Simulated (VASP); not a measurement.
Set up this calculation in VASP 6.6.1, as the native input.

```yaml
Task: single point
Functional: PBE
Potentials_or_basis: VASP PAW PBE potentials, release 64 (Be, Te)
Cutoff: 600 eV
k_mesh: 4 × 4 × 4
Occupations: gaussian, width 0.01 eV
Spin: no spin polarisation
Dipole_correction: no
Further_INCAR_settings: ALGO = Normal; EDIFF = 1e-06; NBANDS = 11
```

The structure of BeTe lies in POSCAR:

```
BeTe
1.0
    0.0000000000      2.7700000000      2.7700000000
    2.7700000000      0.0000000000      2.7700000000
    2.7700000000      2.7700000000      0.0000000000
Be Te
1 1
Direct
    0.0000000000      0.0000000000      0.0150000000
    0.2500000000      0.2500000000      0.2500000000
```

The input as run:

INCAR

```
SYSTEM = BeTe
PREC = Accurate
ENCUT = 600
EDIFF = 1E-6
ISMEAR = 0
SIGMA = 0.01
LREAL = .FALSE.
LASPH = .TRUE.
NELM = 120
ALGO = Normal
ISIF = 2
LWAVE = .FALSE.
LCHARG = .FALSE.
GGA = PE
NBANDS = 11
GGA_COMPAT = .FALSE.
```

KPOINTS

```
Automatic mesh
0
G
  4 4 4
  0 0 0
```

Potentials or basis: VASP PAW PBE potentials, release 64 (Be, Te).

The run is started by

```console
$ cat potpaw_PBE.64/Be/POTCAR potpaw_PBE.64/Te/POTCAR > POTCAR
$ mpirun -np 1 vasp_std > vasp.out
```

It gave:

The pressure is 5.1 GPa and the largest force is 0.461 eV/Å. The band gap on the k mesh is 1.65 eV, indirect (least direct gap 3.26 eV).

Caveat: the k points lie up to 0.49 Å⁻¹ apart; spin-orbit coupling is left out, which moves the levels of the heavy elements.

Wall time 6.7 s on 1 thread of Intel(R) Xeon(R) 6975P-C (Granite Rapids), on a shared host, peak memory 0.17 GiB.
